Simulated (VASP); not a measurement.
Runs of VASP 6.6.1 on Mo. The structure is that of space group Im-3m (No. 229), or close to it. The cells are those of the table. 

```tsv
task	cell	cutoff (eV)	smearing	k mesh for the DOS	occupations for the DOS	gap on the mesh (eV)	pressure (GPa)
electric field gradients	a = 2.718 Å, angles 109.5°, 1 atom	520	fermi-dirac 0.03 eV	-	-	none	6.1
electric field gradients	a = 2.755 Å, angles 109.5°, 1 atom	520	fermi-dirac 0.03 eV	-	-	none	-4.5
single point	a = 2.755 Å, angles 109.5°, 1 atom	520	fermi-dirac 0.03 eV	-	-	none	-4.5
electric field gradients	a = 2.737 Å, angles 109.5°, 1 atom	520	fermi-dirac 0.03 eV	-	-	none	0.5
single point	a = 2.737 Å, angles 109.5°, 1 atom	520	fermi-dirac 0.03 eV	-	-	none	0.5
electric field gradients	a = 2.700 Å, angles 109.5°, 1 atom	520	fermi-dirac 0.03 eV	-	-	none	12.2
relaxation of cell and atoms	relaxed from a = 2.722 Å, angles 109.5°, 1 atom	600	fermi-dirac 0.03 eV	-	-	none	0.0
electric field gradients	a = 2.737 Å, angles 109.5°, 1 atom	520	gaussian 0.15 eV	-	-	none	0.6
electric field gradients	a = 2.773 Å, angles 109.5°, 1 atom	520	fermi-dirac 0.03 eV	-	-	none	(a)
single point	a = 2.718 Å, angles 109.5°, 1 atom	520	fermi-dirac 0.03 eV	-	-	none	6.1
```

Alike in all rows: level PBE; potentials or basis VASP PAW PBE potentials, release 64 (Mo_sv); no spin polarisation; k mesh 16 × 16 × 16.

Question: Estimate the missing entries.

Answer: (a) -9.0.

A k mesh can miss the band edges, and the runs leave out spin-orbit coupling on Mo.

A gap of «none» marks levels without a gap at the run's occupations.

Run times: 8 timed runs behind this took 12 to 22 s of wall time each (median 14 s), on one MPI rank of Intel Xeon 6975P-C (Granite Rapids) or Intel Xeon Platinum 8488C (Sapphire Rapids). Among them: PBE single point (3 runs), 12 to 13 s each; PBE cell relaxation, 22 s. Launch command: `mpirun -np 1 vasp_std > vasp.out`. Each time covers all that its run computed. The hosts were shared with other jobs.
